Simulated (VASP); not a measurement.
# Ti2Zn (I4/mmm) in VASP: further runs

Runs on Ti2Zn. Level: LDA. Tasks: single point.

All numbers are computed with VASP 6.6.1; they aren't measurements. Logs are shortened: lines on timing, memory, paths and dates and some standing lists are left out, and cuts for length are marked.

### Step 1. The cell of the first run

Symmetry: I4/mmm, No. 139, tetragonal system. Conventional cell: a = 3.021 Å, b = 3.021 Å, c = 10.584 Å, α = 90.00°, β = 90.00°, γ = 90.00°. Within 3.6 Å of Ti (site symmetry 4mm) lie 5 Zn at 2.75 to 3.56 Å and 9 Ti at 2.81 to 3.47 Å. Within 3.6 Å of Zn (site symmetry 4/mmm) lie 10 Ti at 2.75 to 3.56 Å and 4 Zn at 3.02 Å.

### Step 2. Single point, LDA

INCAR reads:

```
ALGO     = Normal         # electronic algorithm
EDIFF    = 1E-7           # SCF threshold, eV
ENCUT    = 520            # plane-wave cutoff, eV
ISIF     = 2              # what is computed and relaxed
ISMEAR   = -1             # smearing method
LASPH    = T              # aspherical terms in the spheres
LCHARG   = F              # write CHGCAR
LREAL    = F              # projectors in reciprocal space
LWAVE    = F              # write WAVECAR
NBANDS   = 25             # bands
NELM     = 80             # most SCF steps
PREC     = Accurate       # precision mode
SIGMA    = 0.05           # smearing width, eV
```

KPOINTS reads:

```
k-points
0
Gamma
  14 14 14
```

POSCAR reads:

```
Ti2Zn
1.0
   -1.5105126600      1.5105126600      5.2921710000
    1.5105126600     -1.5105126600      5.2921710000
    1.5105126600      1.5105126600     -5.2921710000
Ti Zn
2 1
Direct
    0.6637399800      0.6637399800      0.0000000000
    0.3362600200      0.3362600200      0.0000000000
    0.0000000000      0.0000000000      0.0000000000
```

Potentials or basis: VASP PAW LDA potentials, release 64 (Ti_sv, Zn).

The run is started by

```console
> cat potpaw_LDA.64/Ti_sv/POTCAR potpaw_LDA.64/Zn/POTCAR > POTCAR
> mpirun -np 1 vasp_std > vasp.out
```

OUTCAR:

```text
EDIFF = 1E-7
   ENCUT = 520
   ISIF = 2
   ISMEAR = -1
   LASPH = T
   LREAL = F
   NELM = 80
   PREC = Accurate

 ion  position               nearest neighbor table
   1  0.664  0.664  0.000-   3 2.75   3 2.75   3 2.75   3 2.75   2 2.81   2 2.81   2 2.81   2 2.81

   2  0.336  0.336  0.000-   3 2.75   3 2.75   3 2.75   3 2.75   1 2.81   1 2.81   1 2.81   1 2.81

   3  0.000  0.000  0.000-   1 2.75   1 2.75   1 2.75   2 2.75   1 2.75   2 2.75   2 2.75   2 2.75

  LATTYP: Found a body centered tetragonal cell.
 ALAT       =     3.0210253200
 C/A-ratio  =     3.5035595134

  Lattice vectors:

 A1 = (  -1.5105126600,   1.5105126600,   5.2921710000)
 A2 = (   1.5105126600,  -1.5105126600,   5.2921710000)
 A3 = (   1.5105126600,   1.5105126600,  -5.2921710000)

Analysis of symmetry for initial positions (statically):
=====================================================================
 Subroutine PRICEL returns:
 Original cell was already a primitive cell.

 Routine SETGRP: Setting up the symmetry group for a
 body centered tetragonal supercell.

 Subroutine GETGRP returns: Found 16 space group operations
 (whereof 16 operations were pure point group operations)
 out of a pool of 16 trial point group operations.

The static configuration has the point symmetry D_4h.

Analysis of symmetry for dynamics (positions and initial velocities):
=====================================================================
 Subroutine PRICEL returns:
 Original cell was already a primitive cell.

 Routine SETGRP: Setting up the symmetry group for a
 body centered tetragonal supercell.

 Subroutine GETGRP returns: Found 16 space group operations
 (whereof 16 operations were pure point group operations)
 out of a pool of 16 trial point group operations.

The dynamic configuration has the point symmetry D_4h.

 Subroutine INISYM returns: Found 16 space group operations
 (whereof 16 operations are pure point group operations),
 and found     1 'primitive' translations

----------------------------------------------------------------------------------------

                                     Primitive cell

  volume of cell :      48.2995

  direct lattice vectors                    reciprocal lattice vectors
    -1.510512660  1.510512660  5.292171000     0.000000000  0.331013445  0.094479184
     1.510512660 -1.510512660  5.292171000     0.331013445  0.000000000  0.094479184
     1.510512660  1.510512660 -5.292171000     0.331013445  0.331013445  0.000000000

  length of vectors
     5.707045723  5.707045723  5.707045723     0.344232795  0.344232795  0.468123704

  position of ions in fractional coordinates (direct lattice)
     0.663739980  0.663739980  0.000000000
     0.336260020  0.336260020  0.000000000
     0.000000000  0.000000000  0.000000000

  ion indices of the primitive-cell ions
   primitive index   ion index
                 1           1
                 2           2
                 3           3

----------------------------------------------------------------------------------------

 KPOINTS: k-points

Automatic generation of k-mesh.
 Grid dimensions read from file:
 generate k-points for:   14   14   14

 Generating k-lattice:

  Cartesian coordinates                     Fractional coordinates (reciprocal lattice)
     0.000000000  0.023643818  0.006748513     0.071428571 -0.000000000  0.000000000
     0.023643818  0.000000000  0.006748513    -0.000000000  0.071428571  0.000000000
     0.023643818  0.023643818  0.000000000     0.000000000  0.000000000  0.071428571

  Length of vectors
     0.024588057  0.024588057  0.033437407

  Shift w.r.t. Gamma in fractional coordinates (k-lattice)
     0.000000000  0.000000000  0.000000000

 Subroutine IBZKPT returns following result:
 ===========================================

 Found    244 irreducible k-points:

 Following reciprocal coordinates:
            Coordinates               Weight
  0.000000  0.000000  0.000000      1.000000
  0.071429  0.000000 -0.000000      8.000000
  0.142857  0.000000 -0.000000      8.000000
  0.214286 -0.000000  0.000000      8.000000
  0.285714 -0.000000  0.000000      8.000000
  0.357143  0.000000  0.000000      8.000000
[... 16 lines left out ...]
  0.214286  0.142857  0.000000     16.000000
  0.285714  0.142857  0.000000     16.000000
 [... further k-points ...]
   k-points           NKPTS =    244   k-points in BZ     NKDIM =    244   number of bands    NBANDS=     25
   number of dos      NEDOS =    301   number of ions     NIONS =      3
   total plane-waves  NPLWV =  74088
   dimension x,y,z NGX =    42 NGY =   42 NGZ =   42
   dimension x,y,z NGXF=    84 NGYF=   84 NGZF=   84
   ions per type =               2   1
   NGX,Y,Z   is equivalent  to a cutoff of  12.23, 12.23, 12.23 a.u.
   NGXF,Y,Z  is equivalent  to a cutoff of  24.47, 24.47, 24.47 a.u.
 SYSTEM =  unknown system
   PREC   = accura    normal or accurate (medium, high low for compatibility)
   ISTART =      0    job   : 0-new  1-cont  2-samecut
   ICHARG =      2    charge: 1-file 2-atom 10-const
   ISPIN  =      1    spin polarized calculation?
   LNONCOLLINEAR =      F non collinear calculations
   LSORBIT =      F    spin-orbit coupling
   LASPH  =      T    aspherical Exc in radial PAW
   ENCUT  =  520.0 eV  38.22 Ry    6.18 a.u.  10.61 10.61 10.61*2*pi/ulx,y,z
   NELM   =     80;   NELMIN=  2; NELMDL= -5     # of ELM steps
   EDIFF  = 0.1E-06   stopping-criterion for ELM
   LREAL  =      F    real-space projection
   EDIFFG = 0.1E-05   stopping-criterion for IOM
   NSW    =      0    number of steps for IOM
   IBRION =     -1    ionic relax: 0-MD 1-quasi-New 2-CG
   NFREE  =      0    steps in history (QN), initial steepest desc. (CG)
   ISIF   =      2    stress and relaxation
   ISYM   =      2    0-nonsym 1-usesym 2-fastsym
   POTIM  = 0.5000    time-step for ionic-motion
   TEBEG  =    0.0;   TEEND  =   0.0 temperature during run
   PSTRESS=    0.0 pullay stress
   NELECT =      36.0000    total number of electrons
   NUPDOWN=      -1.0000    fix difference up-down
   EMIN   =  10.00;   EMAX   =-10.00  energy-range for DOS
   EFERMI =   0.00;   METHOD = LEGACY
   ISMEAR =    -1;   SIGMA  =   0.05  broadening in eV -4-tet -1-fermi 0-gaus
   EFERMI_NEDOS =   21; number of points for ismear=-14 and -15
   IALGO  =     38    algorithm
   IMIX   =      4    mixing-type and parameters
     AMIX     =   0.40;   BMIX     =  1.00
     AMIX_MAG =   1.60;   BMIX_MAG =  1.00
  volume/ion in A,a.u.               =      16.10       108.65
  Fermi-wavevector in a.u.,A,eV,Ry     =   1.484322  2.804962 29.976517  2.203212
  Thomas-Fermi vector in A             =   2.597873
   LORBIT       =      0    0 simple, 1 ext, 2 COOP (PROOUT), +10 PAW based schemes
   GGA     = CA    functional components
   LHFCALC =     F    Hartree Fock is set to
   AEXX    =    0.0000 exact exchange contribution
   IVDW    =     0    specifies the selected vdW correction
   LEPSILON=     F    determine dielectric tensor
   LRPA    =     F    only Hartree local field effects (RPA)
 non-spin polarized calculation
  energy-cutoff  :      520.00
  volume of cell :       48.30
 maximum number of plane-waves:      1323
   NGX = 21   NGY = 21   NGZ = 21

 number of electron      36.0000006 magnetization

 Free energy of the ion-electron system (eV)
  ---------------------------------------------------
  ext. energy  EPLUGINS =         0.00000000
  ---------------------------------------------------
  free energy    TOTEN  =       -19.42480248 eV

  energy without entropy =      -19.39849762  energy(sigma->0) =      -19.41165005

 E-fermi :   6.6288     XC(G=0): -11.9983

 val. band max:        6.6287069373   @ k =  -0.2857  -0.2857   0.0714
 cond. band min:       6.6319444723   @ k =  -0.3571  -0.4286   0.2143
 fundamental gap:      0.0032375350
 Fermi energy:         6.6288099591

 k-point     1 :       0.0000    0.0000    0.0000
  band No.  band energies     occupation
      1     -49.6095      2.00000
      2     -49.4834      2.00000
      3     -26.3799      2.00000
      4     -26.1389      2.00000
      5     -26.1389      2.00000
      6     -26.0012      2.00000
[... 17 lines left out ...]
     24       8.8299      0.00000
     25       8.8476      0.00000

 k-point     2 :       0.0714    0.0000   -0.0000
  band No.  band energies     occupation
      1     -49.6066      2.00000
      2     -49.4836      2.00000
      3     -26.3776      2.00000
      4     -26.1606      2.00000
      5     -26.1353      2.00000
      6     -25.9933      2.00000
[... 17 lines left out ...]
     24       8.9784      0.00000
     25       9.2220      0.00000

 k-point     3 :       0.1429    0.0000   -0.0000
  band No.  band energies     occupation
      1     -49.5981      2.00000
      2     -49.4844      2.00000
      3     -26.3727      2.00000
      4     -26.2121      2.00000
      5     -26.1249      2.00000
      6     -25.9861      2.00000
[... 17 lines left out ...]
     24       9.1985      0.00000
     25       9.4254      0.00000

 k-point     4 :       0.2143   -0.0000    0.0000
  band No.  band energies     occupation
      1     -49.5851      2.00000
      2     -49.4864      2.00000
      3     -26.3706      2.00000
      4     -26.2749      2.00000
      5     -26.1086      2.00000
      6     -26.0243      2.00000
[... 17 lines left out ...]
     24       9.3634      0.00000
     25       9.4060      0.00000
[... 477 lines left out ...]
 k-point    22 :       0.1429    0.1429   -0.0000
  band No.  band energies     occupation
      1     -49.5871      2.00000
      2     -49.4851      2.00000
      3     -26.3622      2.00000
      4     -26.2011      2.00000
      5     -26.1930      2.00000
      6     -26.0059      2.00000
[... 17 lines left out ...]
     24       8.9387      0.00000
     25       9.6455      0.00000

 k-point    23 :       0.2143    0.1429    0.0000
  band No.  band energies     occupation
      1     -49.5748      2.00000
      2     -49.4865      2.00000
      3     -26.3583      2.00000
      4     -26.2598      2.00000
      5     -26.1798      2.00000
      6     -26.0382      2.00000
[... 17 lines left out ...]
     24       9.0558      0.00000
     25       9.7904      0.00000

 k-point    24 :       0.2857    0.1429    0.0000
  band No.  band energies     occupation
      1     -49.5597      2.00000
      2     -49.4894      2.00000
      3     -26.3650      2.00000
      4     -26.3219      2.00000
      5     -26.1581      2.00000
      6     -26.0655      2.00000
[... 17 lines left out ...]
     24       9.2660      0.00000
     25       9.8837      0.00000

 [... further k-points ...]
[... 5 lines left out ...]
  --------------------------------------------------------------------------------------
  -------------------------------------------------------------------------------------
  Total       -2.1936553     -2.1936553     -1.9408319      0.0000000      0.0000000      0.0000000
  in kB      -72.7673193    -72.7673193    -64.3807304      0.0000000      0.0000000      0.0000000
  external PRESSURE =     -69.9717897 kB  Pullay stress =       0.0000000 kB

 VOLUME and BASIS-vectors are now :
 -----------------------------------------------------------------------------
  energy-cutoff  :      520.00
  volume of cell :       48.30
      direct lattice vectors                 reciprocal lattice vectors
    -1.510512660  1.510512660  5.292171000     0.000000000  0.331013445  0.094479184
     1.510512660 -1.510512660  5.292171000     0.331013445  0.000000000  0.094479184
     1.510512660  1.510512660 -5.292171000     0.331013445  0.331013445  0.000000000

 POSITION                                       TOTAL-FORCE (eV/Angst)
 -----------------------------------------------------------------------------------
      0.00000      0.00000      7.02525         0.000000      0.000000      0.079270
      0.00000      0.00000      3.55909        -0.000000     -0.000000     -0.079270
      0.00000      0.00000      0.00000         0.000000      0.000000      0.000000
 -----------------------------------------------------------------------------------
    total drift:                                0.000000     -0.000000      0.000000

  FREE ENERGIE OF THE ION-ELECTRON SYSTEM (eV)
  ---------------------------------------------------
  free  energy   TOTEN  =       -19.4248024836 eV

  energy  without entropy=      -19.3984976159  energy(sigma->0) =      -19.41165005
```

Wall time 13 min (1 thread of Intel Xeon Platinum 8259CL at 2.50GHz (Skylake/Cascade Lake), shared host); peak memory 0.41 GiB.

What came out:

```
Free energy            : -19.4248 eV
Pressure               : -7.0 GPa
Largest force          : 0.079 eV/Å
Band gap on the k mesh : zero (bands 18 and 19 overlap by 0.85 eV)
```

Forces in eV/Å, atoms in the order of the input:
```
Ti   0.000  0.000  0.079
Ti   0.000  0.000 -0.079
Zn   0.000  0.000  0.000
```

Stress tensor (GPa, compression positive):
```
-7.28  0.00  0.00
 0.00 -7.28  0.00
 0.00  0.00 -6.44
```

Levels at points of the mesh, in eV from the Fermi level:
```csv
k point,band 15,band 16,band 17,band 18,band 19,band 20,band 21,band 22
"(0.00, 0.00, 0.00)",-3.16,-1.60,-1.43,0.38,1.10,1.10,1.99,2.00
"(0.50, 0.00, 0.00)",-3.39,-1.67,-0.87,-0.18,0.59,0.61,0.65,0.72
"(0.50, 0.50, 0.00)",-2.21,-1.92,-1.33,-0.84,0.82,1.16,1.90,2.70
"(0.50, 0.50, 0.50)",-5.05,-1.41,-1.41,0.41,0.71,0.71,1.98,2.42
```

Caveat: the cell stands under tension.

### Step 3. Single point, LDA

INCAR reads:

```
PREC = Accurate
ENCUT = 520
EDIFF = 1E-6
ISMEAR = -1
SIGMA = 0.05
LREAL = False
LASPH = True
NELM = 60
ALGO = Normal
ISIF = 2
LWAVE = False
LCHARG = False
GGA = CA
NBANDS = 25
```

KPOINTS reads:

```
regular mesh
0
Gamma
  14 14 14
```

POSCAR is that of step 2.

Potentials or basis: VASP PAW LDA potentials, release 64 (Ti_sv, Zn).

The run is started by

```console
> cat potpaw_LDA.64/Ti_sv/POTCAR potpaw_LDA.64/Zn/POTCAR > POTCAR
> mpirun -np 1 vasp_std > vasp.out
```

Wall time 11 min (1 thread of Intel Xeon Platinum 8259CL at 2.50GHz (Skylake/Cascade Lake), shared host); peak memory 0.41 GiB.

It converged, with:

```
Free energy            : -19.4248 eV
Pressure               : -7.0 GPa
Largest force          : 0.080 eV/Å
Band gap on the k mesh : zero (bands 18 and 19 overlap by 0.85 eV)
```

Forces on the atoms (eV/Å):
```
Ti   0.000  0.000  0.080
Ti   0.000  0.000 -0.080
Zn   0.000  0.000  0.000
```

Stress tensor (GPa, compression positive):
```
-7.28  0.00  0.00
 0.00 -7.28  0.00
 0.00  0.00 -6.44
```

Levels at points of the mesh, in eV from the Fermi level:
```tsv
k point	band 16	band 17	band 18	band 19	band 20	band 21
(0.00, 0.00, 0.00)	-1.60	-1.43	0.38	1.10	1.10	1.99
(0.50, 0.00, 0.00)	-1.67	-0.87	-0.18	0.59	0.61	0.65
(0.50, 0.50, 0.00)	-1.92	-1.33	-0.84	0.82	1.16	1.90
(0.50, 0.50, 0.50)	-1.41	-1.41	0.41	0.71	0.71	1.98
```

Caveat: the cell stands under tension.
